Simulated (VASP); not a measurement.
# Si16O31 (a cell with a defect) in VASP: a series of runs

Si16O31 (a cell with a defect) is run at these levels: PBE; tasks: single point.

Program: VASP 6.6.1. These are calculated values, not measurements. Logs are shortened: lines on timing, memory, paths and dates and some standing lists are left out, and cuts for length are marked.

## 1. The cell of the first run

The cell holds a defect, 47 atoms: a = 10.098 Å, b = 10.098 Å, c = 10.098 Å, α = 119.58°, β = 119.58°, γ = 90.74°.

## 2. Single point, PBE

Contents of INCAR:

```
  PREC = Accurate
  ENCUT = 520
  EDIFF = 1E-6
  ISMEAR = -1
  SIGMA = 0.01
  LREAL = Auto
  LASPH = True
  NELM = 120
  ALGO = Normal
  ISIF = 2
  LWAVE = False
  LCHARG = False
  GGA = PE
  NBANDS = 154
  GGA_COMPAT = False
```

Contents of KPOINTS:

```
Automatic mesh
0
Gamma
  1 1 1
```

Contents of POSCAR:

```
Si16O31
1.0
   -5.0813926900      5.0813926900      7.0944098900
    5.0813926900     -5.0813926900      7.0944098900
    5.0813926900      5.0813926900     -7.0944098900
Si O
16 31
Direct
    0.1050477073      0.0907024275      0.7133365243
    0.1294206241      0.6306508292      0.2357366520
    0.6148552045      0.1135598598      0.2330037398
    0.6118846282      0.6497922476      0.7423381207
    0.4760441554      0.2248536693     -0.0331199555
    0.5111373649      0.7540973319      0.5463726520
    0.9877994266      0.2606208310      0.5053960905
    1.0013288400      0.7880456780      0.0054976070
    0.0457737596      0.2640488601      0.0227147373
   -0.0151834206      0.7072480513      0.4650919825
    0.5207727403      0.2640053382      0.5140380127
    0.5068573751      0.7416303149      0.0220822335
    0.1509807678      0.1614943225      0.2917177613
    0.1296313403      0.6339820481      0.7585322047
    0.6600052622      0.1452566176      0.7819679057
    0.6146819499      0.5938098177      0.2594157902
    0.1035924153      0.1490960821      0.8942853421
    0.0067195309      0.6320994600      0.2961140954
    0.5909576897      0.2398672291      0.3922122579
    0.5709536789      0.7295553752      0.8979281426
    0.0087878315      0.4497915359      0.6339856407
    0.0223351651      0.9786933520      0.1246214451
    0.4960323467      0.4057640821      0.1194376300
    0.5781817149      0.9518775923      0.6718578367
    0.2920699554      0.1311765646      0.7784492838
    0.3134512172      0.7026636085      0.4192622240
    0.8058840274      0.1636626524      0.3142315695
    0.8081375362      0.6889264189      0.8548555022
    0.3318813662      0.1504197953      0.3809220460
    0.3135864316      0.6430791715      0.8860385872
    0.8529277991      0.1876693343      0.9125188276
    0.8029387055      0.6062455819      0.3773951586
    0.1363715599      0.2721143655      0.2133335418
    0.1175741582      0.6851956108      0.6240117018
    0.6219498803      0.2071443086      0.6493585915
    0.5951982779      0.6668277547      0.1405092154
    0.0940690018      0.4459323804      0.0751107075
    0.0067806174      0.8980565483      0.5559330232
    0.5313082379      0.4526235102      0.6210722517
    0.5459877552      0.9319129571      0.1709975105
    0.1175118926      0.2456509756      0.4521398247
    0.0801500698      0.7591797592      0.8907456629
    0.5989868641      0.2436754151      0.9131579240
    0.5691815980      0.6917296942      0.4066381258
    0.5144094867      0.1177019062      0.0512635051
    1.0153937619      0.1847762014      0.6224063348
    1.0941086996      0.7344844565      0.1470033996
```

Potentials or basis: VASP PAW PBE potentials, release 64 (Si, O).

On the command line:

```
> cat potpaw_PBE.64/Si/POTCAR potpaw_PBE.64/O/POTCAR > POTCAR
> mpirun -np 1 vasp_gam > vasp.out
```

OUTCAR:

```text
PREC = Accurate
   ENCUT = 520
   EDIFF = 1E-6
   ISMEAR = -1
   LREAL = Auto
   LASPH = True
   NELM = 120
   ISIF = 2
   GGA = PE

 ion  position               nearest neighbor table
   1  0.105  0.091  0.713-  46 1.62  38 1.62  17 1.63  25 1.63   5 3.07   9 3.11   7 3.15
   2  0.129  0.631  0.236-  18 1.63  47 1.63  26 1.63  37 1.63   9 3.05  10 3.11
   3  0.615  0.114  0.233-  19 1.62  45 1.62  40 1.63  27 1.63  12 3.09   7 3.09  11 3.12   5 3.12

   4  0.612  0.650  0.742-  28 1.64  20 1.64  39 1.64   6 2.48
   5  0.476  0.225  0.967-  43 1.62  45 1.63  25 1.63  23 1.63   1 3.07  16 3.08  15 3.09   3 3.12

   6  0.511  0.754  0.546-  24 1.63  44 1.64  26 1.64   4 2.48
   7  0.988  0.261  0.505-  46 1.62  27 1.63  41 1.63  21 1.63  14 3.09   3 3.09  13 3.13   1 3.15

   8  0.001  0.788  0.005-  28 1.62  42 1.63  22 1.63  47 1.63  13 3.11  14 3.12
   9  0.046  0.264  0.023-  31 1.61  17 1.63  33 1.63  37 1.63   2 3.05  13 3.09   1 3.11
  10  0.985  0.707  0.465-  18 1.62  38 1.63  32 1.63  34 1.63  14 3.06  16 3.08   2 3.11
  11  0.521  0.264  0.514-  19 1.63  29 1.63  35 1.63  39 1.63  13 3.06   3 3.12
  12  0.507  0.742  0.022-  30 1.62  40 1.63  36 1.63  20 1.63   3 3.09  14 3.13
  13  0.151  0.161  0.292-  29 1.63  22 1.63  41 1.63  33 1.63  11 3.06   9 3.09   8 3.11   7 3.13

  14  0.130  0.634  0.759-  30 1.62  42 1.62  21 1.63  34 1.63  10 3.06   7 3.09   8 3.12  12 3.13

  15  0.660  0.145  0.782-  31 1.61  24 1.62  43 1.63  35 1.63   5 3.09
  16  0.615  0.594  0.259-  44 1.62  23 1.63  32 1.63  36 1.63  10 3.08   5 3.08
  17  0.104  0.149  0.894-   9 1.63   1 1.63
  18  0.007  0.632  0.296-  10 1.62   2 1.63
  19  0.591  0.240  0.392-   3 1.62  11 1.63
  20  0.571  0.730  0.898-  12 1.63   4 1.64
  21  0.009  0.450  0.634-  14 1.63   7 1.63
  22  0.022  0.979  0.125-  13 1.63   8 1.63
[... 23 lines left out ...]
  46  0.015  0.185  0.622-   1 1.62   7 1.62
  47  0.094  0.734  0.147-   2 1.63   8 1.63

  LATTYP: Found a body centered tetragonal cell.
 ALAT       =    10.1627853800
 C/A-ratio  =     1.3961546219

  Lattice vectors:

 A1 = (  -5.0813926900,   5.0813926900,   7.0944098900)
 A2 = (   5.0813926900,  -5.0813926900,   7.0944098900)
 A3 = (   5.0813926900,   5.0813926900,  -7.0944098900)

Analysis of symmetry for initial positions (statically):
=====================================================================
 Subroutine PRICEL returns:
 Original cell was already a primitive cell.

 Routine SETGRP: Setting up the symmetry group for a
 body centered tetragonal supercell.
[... 188 lines left out ...]
   NSW    =      0    number of steps for IOM
   IBRION =     -1    ionic relax: 0-MD 1-quasi-New 2-CG
   NFREE  =      0    steps in history (QN), initial steepest desc. (CG)
   ISIF   =      2    stress and relaxation
   ISYM   =      2    0-nonsym 1-usesym 2-fastsym
   POTIM  = 0.5000    time-step for ionic-motion
   TEBEG  =    0.0;   TEEND  =   0.0 temperature during run
   PSTRESS=    0.0 pullay stress
   NELECT =     250.0000    total number of electrons
   NUPDOWN=      -1.0000    fix difference up-down
   EMIN   =  10.00;   EMAX   =-10.00  energy-range for DOS
   EFERMI =   0.00;   METHOD = LEGACY
   ISMEAR =    -1;   SIGMA  =   0.01  broadening in eV -4-tet -1-fermi 0-gaus
   EFERMI_NEDOS =   21; number of points for ismear=-14 and -15
   IALGO  =     38    algorithm
   IMIX   =      4    mixing-type and parameters
     AMIX     =   0.40;   BMIX     =  1.00
     AMIX_MAG =   1.60;   BMIX_MAG =  1.00
  volume/ion in A,a.u.               =      15.59       105.21
  Fermi-wavevector in a.u.,A,eV,Ry     =   1.143951  2.161755 17.804921  1.308625
  Thomas-Fermi vector in A             =   2.280645
   LORBIT       =      0    0 simple, 1 ext, 2 COOP (PROOUT), +10 PAW based schemes
   GGA     = PE    functional components
   LHFCALC =     F    Hartree Fock is set to
   AEXX    =    0.0000 exact exchange contribution
   IVDW    =     0    specifies the selected vdW correction
   LEPSILON=     F    determine dielectric tensor
   LRPA    =     F    only Hartree local field effects (RPA)
 non-spin polarized calculation
  energy-cutoff  :      520.00
  volume of cell :      732.73
 maximum number of plane-waves:      9870
 NGX is ok and might be reduce to    80
   NGX = 37   NGY = 37   NGZ = 37

 number of electron     250.0000000 magnetization

 Free energy of the ion-electron system (eV)
  ---------------------------------------------------
  ext. energy  EPLUGINS =         0.00000000
  ---------------------------------------------------
  free energy    TOTEN  =      -369.66433807 eV

  energy without entropy =     -369.66433807  energy(sigma->0) =     -369.66433807

 E-fermi :   0.0330     XC(G=0):  -8.0328

 val. band max:       -0.2829065816   @ k =   0.0000   0.0000   0.0000
 cond. band min:       5.3340849042   @ k =   0.0000   0.0000   0.0000
 fundamental gap:      5.6169914858
 Fermi energy:         0.0330195577

 k-point     1 :       0.0000    0.0000    0.0000
  band No.  band energies     occupation
      1     -19.6197      2.00000
      2     -19.2242      2.00000
      3     -19.2139      2.00000
      4     -19.2131      2.00000
      5     -19.0905      2.00000
      6     -18.7726      2.00000
[... 129 lines left out ...]
    136       8.1921      0.00000
    137       8.2507      0.00000
 [bands above 137 left out]

------------------------ aborting loop because EDIFF is reached ----------------------------------------

  FORCE on cell =-STRESS in cart. coord.  units (eV):
  Direction    XX          YY          ZZ          XY          YZ          ZX
  --------------------------------------------------------------------------------------
  -------------------------------------------------------------------------------------
  Total       -0.3714060     -5.3394854     -1.5234579     -0.2438917      5.4172574     -0.6230336
  in kB       -0.8121154    -11.6753041     -3.3311888     -0.5332930     11.8453602     -1.3623235
  external PRESSURE =      -5.2728694 kB  Pullay stress =       0.0000000 kB

 VOLUME and BASIS-vectors are now :
 -----------------------------------------------------------------------------
  energy-cutoff  :      520.00
  volume of cell :      732.73
      direct lattice vectors                 reciprocal lattice vectors
    -5.081392690  5.081392690  7.094409890     0.000000000  0.098398221  0.070478025
     5.081392690 -5.081392690  7.094409890     0.098398221  0.000000000  0.070478025
     5.081392690  5.081392690 -7.094409890     0.098398221  0.098398221  0.000000000

 POSITION                                       TOTAL-FORCE (eV/Angst)
 -----------------------------------------------------------------------------------
      3.55185      3.69764     -3.67197        -0.017266     -0.013008     -0.007184
      3.74482     -1.34908      3.71985         0.003568     -0.007964      0.001974
     -1.36329      3.73126      3.51465        -0.004465     -0.010807     -0.002345
      3.96474      3.57949      3.68440         0.002994     -0.017023     -0.009642
      3.63670      6.18949     -1.88699        -0.000119     -0.008264      0.011105
      4.01091      1.54176      5.09990         0.016533     -0.001764      0.007521
[... 39 lines left out ...]
      4.02339      2.30199     -2.99552        -0.012385      0.002920      0.014818
      4.00098     -2.50702      4.83548        -0.013652      0.000367     -0.000920
 -----------------------------------------------------------------------------------
    total drift:                               -0.005898     -0.009582      0.008265

  FREE ENERGIE OF THE ION-ELECTRON SYSTEM (eV)
  ---------------------------------------------------
  free  energy   TOTEN  =      -369.6643380717 eV

  energy  without entropy=     -369.6643380717  energy(sigma->0) =     -369.66433807
```

stdout:

```text
POSCAR found type information on POSCAR SiO
 POSCAR found :  2 types and      47 ions
 scaLAPACK will be used
 LDA part: xc-table for (Slater+PW92), standard interpolation
 POSCAR, INCAR and KPOINTS ok, starting setup
 FFT: planning ... GRIDC
 FFT: planning ... GRID_SOFT
 FFT: planning ... GRID
 WAVECAR not read
 entering main loop
```

Run time: 8.3 min. Hardware: 1 thread of Intel Xeon 8259CL, shared host; peak memory 0.92 GiB.

Results:

```yaml
Free_energy: -369.6643 eV
Pressure: -0.5 GPa
Largest_force: 0.040 eV/Å
Band_gap_on_the_k_mesh: 5.62 eV
```

Forces on the atoms (eV/Å):
```
Si  -0.017 -0.013 -0.007
Si   0.004 -0.008  0.002
Si  -0.004 -0.011 -0.002
Si   0.003 -0.017 -0.010
Si   0.000 -0.008  0.011
Si   0.017 -0.002  0.008
Si   0.019  0.001 -0.011
Si   0.012 -0.003  0.005
Si  -0.031  0.008 -0.007
Si  -0.020 -0.018  0.003
Si  -0.001  0.022  0.013
Si  -0.016  0.017 -0.006
Si   0.022  0.003 -0.008
Si   0.009  0.013 -0.004
Si  -0.016  0.022  0.004
Si   0.030 -0.003 -0.010
O   -0.002 -0.012  0.006
O    0.009  0.006  0.012
O   -0.003  0.006 -0.007
O    0.027  0.013 -0.004
O   -0.004 -0.002  0.006
O   -0.012  0.009 -0.006
O   -0.006 -0.006  0.006
O    0.022  0.000  0.032
O    0.010 -0.006  0.001
O   -0.014  0.008 -0.015
O    0.004  0.000 -0.009
O   -0.012 -0.026 -0.007
O    0.006 -0.006  0.001
O   -0.014 -0.003  0.015
O    0.006 -0.001  0.006
O    0.005  0.013  0.012
O   -0.007 -0.002 -0.001
O   -0.003 -0.003  0.000
O    0.016 -0.013 -0.023
O    0.014  0.005 -0.007
O   -0.005  0.002 -0.009
O    0.004  0.016 -0.002
O   -0.003  0.000 -0.009
O    0.011 -0.015  0.007
O   -0.009 -0.011 -0.011
O   -0.012  0.011  0.009
O    0.002  0.005 -0.017
O   -0.036  0.006  0.016
O    0.023  0.000  0.001
O   -0.012  0.003  0.015
O   -0.014  0.000 -0.001
```

Stress tensor (GPa, compression positive):
```
-0.08 -0.05 -0.14
-0.05 -1.17  1.18
-0.14  1.18 -0.33
```

Levels at points of the mesh, in eV from the valence-band top:
```tsv
k point	band 123	band 124	band 125	band 126	band 127	band 128
(0.00, 0.00, 0.00)	-0.15	-0.11	0.00	5.62	6.59	6.68
```

Caveat: the k points lie up to 0.76 Å⁻¹ apart.

## 3. Single point, PBE

Contents of INCAR:

```
SYSTEM = Si16O31
ALGO = Normal
EDIFF = 1E-6
ENCUT = 520
GGA = PE
GGA_COMPAT = .FALSE.
ISIF = 2
ISMEAR = -1
LASPH = .TRUE.
LCHARG = .TRUE.
LELF = .TRUE.
LREAL = Auto
LVHAR = .TRUE.
LWAVE = .FALSE.
NBANDS = 154
NELM = 120
PREC = Accurate
SIGMA = 0.01
```

Contents of KPOINTS:

```
k-points
0
G
  1 1 1
  0 0 0
```

Contents of POSCAR:

```
Si16O31
1.0
   -5.0813926900      5.0813926900      7.0944098900
    5.0813926900     -5.0813926900      7.0944098900
    5.0813926900      5.0813926900     -7.0944098900
Si O
16 31
Direct
    0.1155988427      0.0924248809      0.7064547495
    0.1224516377      0.6008199018      0.2199418679
    0.6191034844      0.1340046836      0.2475381410
    0.6078945573      0.6492534943      0.7418076559
    0.4880202739      0.2421997723     -0.0185066390
    0.5069166672      0.7487865786      0.5383592977
    0.9928097928      0.2720185209      0.5122142017
    0.9954676998      0.7763180359      0.0092044648
    0.0249132365      0.2312217358     -0.0121792398
    0.0042633454      0.7109566122      0.4768739887
    0.5093740500      0.2664902433      0.5141631752
    0.5211515115      0.7603226550      0.0386849653
    0.1380265932      0.1495758875      0.2821418433
    0.1422989368      0.6482657371      0.7821830042
    0.6447331651      0.1322888100      0.7689513955
    0.6336022955      0.6154232242      0.2762350965
    0.0989280568      0.1301462699      0.8730368367
    0.0175339842      0.6077956867      0.3024532040
    0.5919135841      0.2528712969      0.4066036864
    0.5711308858      0.7415433205      0.9006417687
    0.0304091617      0.4612283551      0.6611218036
    0.0145358321      0.9640736447      0.1421375092
    0.5164198659      0.4270245903      0.1342597476
    0.5359029159      0.9439946786      0.6520906181
    0.3059326507      0.1615793120      0.7920371925
    0.3113741790      0.6574320626      0.3866154655
    0.8085931982      0.1967189169      0.3283075333
    0.8025543203      0.6764805175      0.8502673900
    0.3218377949      0.1469644769      0.3678798538
    0.3283714351      0.6677067523      0.9185961969
    0.8312982306      0.1399173998      0.8573097506
    0.8208229232      0.6297211802      0.4017101461
    0.1050493357      0.2357417542      0.1746593019
    0.1312511585      0.6993038905      0.6479184351
    0.6019840438      0.2063802945      0.6475498354
    0.6175874431      0.6868284016      0.1565839423
    0.0668220823      0.4156380680      0.0460667014
    0.0429718443      0.8990780864      0.5471301215
    0.5160829568      0.4539874804      0.6237908962
    0.5665530886      0.9513596995      0.1896943533
    0.1161182736      0.2548051540      0.4499550890
    0.0815030087      0.7657604972      0.9054307118
    0.6189817092      0.2441218792      0.9325323369
    0.5863113484      0.7154456310      0.4216613694
    0.5083299955      0.1350288917      0.0645678301
    1.0118998078      0.1769325540      0.6083577256
    1.0843647962      0.7098710076      0.1376656052
```

Potentials or basis: VASP PAW PBE potentials, release 64 (Si, O).

On the command line:

```
> cat potpaw_PBE.64/Si/POTCAR potpaw_PBE.64/O/POTCAR > POTCAR
> mpirun -np 1 vasp_gam > vasp.out
```

It took 8 min on 1 thread of Intel Xeon 8259CL, shared host; peak memory 0.92 GiB.

Results (log left out):

- Free energy: -369.6459 eV
- Pressure: -0.6 GPa
- Largest force: 0.094 eV/Å
- Band gap on the k mesh: 5.57 eV

Forces on the atoms (eV/Å):
```
Si  -0.025 -0.023  0.009
Si  -0.010 -0.022 -0.008
Si  -0.005 -0.010 -0.016
Si   0.026 -0.044  0.023
Si   0.018 -0.004 -0.002
Si   0.011  0.068 -0.038
Si   0.007 -0.012 -0.010
Si  -0.003  0.011  0.014
Si  -0.031  0.001 -0.020
Si  -0.017 -0.011  0.005
Si   0.008  0.026  0.016
Si  -0.018  0.015  0.002
Si   0.013 -0.006  0.001
Si  -0.002  0.010 -0.003
Si   0.000  0.003 -0.002
Si   0.035  0.014 -0.001
O    0.013 -0.001  0.001
O    0.010 -0.020  0.004
O   -0.006  0.028  0.004
O    0.021  0.040 -0.022
O   -0.002 -0.009  0.016
O   -0.006 -0.003  0.022
O   -0.012  0.008 -0.010
O   -0.012  0.028 -0.010
O    0.001  0.005 -0.004
O    0.017 -0.072  0.058
O   -0.010  0.013  0.008
O   -0.005 -0.021  0.010
O    0.000 -0.009  0.017
O   -0.051 -0.011  0.016
O    0.004  0.007 -0.017
O    0.014 -0.003  0.004
O    0.018 -0.013  0.017
O   -0.019 -0.004  0.009
O    0.015  0.005 -0.013
O    0.019  0.004 -0.032
O    0.011 -0.024  0.009
O    0.018  0.021 -0.027
O   -0.013 -0.007  0.019
O    0.009 -0.043 -0.028
O   -0.003  0.002 -0.001
O   -0.017  0.012  0.008
O    0.005  0.011 -0.009
O   -0.026  0.028 -0.028
O    0.003  0.006 -0.010
O   -0.011  0.021  0.012
O    0.009 -0.016  0.007
```

Stress tensor (GPa, compression positive):
```
-0.18 -0.11 -0.07
-0.11 -1.19  1.22
-0.07  1.22 -0.29
```

Levels at points of the mesh, in eV from the valence-band top:
| k point | band 122 | band 123 | band 124 | band 125 | band 126 | band 127 | band 128 | band 129 |
| --- | --- | --- | --- | --- | --- | --- | --- | --- |
| (0.00, 0.00, 0.00) | -0.27 | -0.25 | -0.18 | 0.00 | 5.57 | 6.48 | 6.55 | 6.92 |

Caveat: the k points lie up to 0.76 Å⁻¹ apart.
